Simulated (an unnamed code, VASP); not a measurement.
## TiO2: VASP beside the unnamed code

```
Ti O
1.0
     3.36716    0.00000    0.00000
     0.00000    3.36716    0.00000
     0.00000    0.00000    5.20516
Ti O
2 4
Direct
  0.00000 0.00000 0.00000
  0.50000 0.50000 0.50000
  0.00000 0.50000 0.33736
  0.00000 0.50000 0.83736
  0.50000 0.00000 0.66264
  0.50000 0.00000 0.16264
```

Alike in both runs: task single point; functional HSE06; k mesh 4 × 4 × 4; no spin polarisation.

```csv
,VASP,unnamed code
version,VASP 6.6.1,unnamed code
potentials or method,"VASP PAW PBE potentials, release 64 (Ti_sv, O)","plane waves, PAW"
plane-wave cutoff (eV),520,420
occupations,"gaussian, width 0.01 eV",fixed
valence electrons in the cell,48,48
```

VASP gave:

```
gap on the k mesh at the Fermi level (eV)                     : 4.04
pressure (GPa)                                                : -2.2
traceless stress, the component that is largest in VASP (GPa) : 0.73
rms of the force components (eV/Å)                            : 0.052
```

**Question.** Which values does the unnamed code return?

**Answer.** gap on the k mesh at the Fermi level (eV): 4.06; pressure (GPa): -3.0; traceless stress, the component that is largest in VASP (GPa): 1.09; rms of the force components (eV/Å): 0.080.

Atom by atom the forces differ by 0.028 eV/Å (rms over components). The unnamed code's warnings: stress exchange threshold loose, stress scf threshold loose.

The k mesh is coarse, so the values compare programs but aren't converged.

Time and hardware:

- unnamed code: 30 s of wall time on 1 NVIDIA H100 GPU, with 2 threads of an AMD EPYC 7R13 (Zen 3).

Each time is that of a single run on a shared host, so it is rough. A run may also have computed things that aren't shown. The unnamed code was a development build. These times show the scale of the cost.
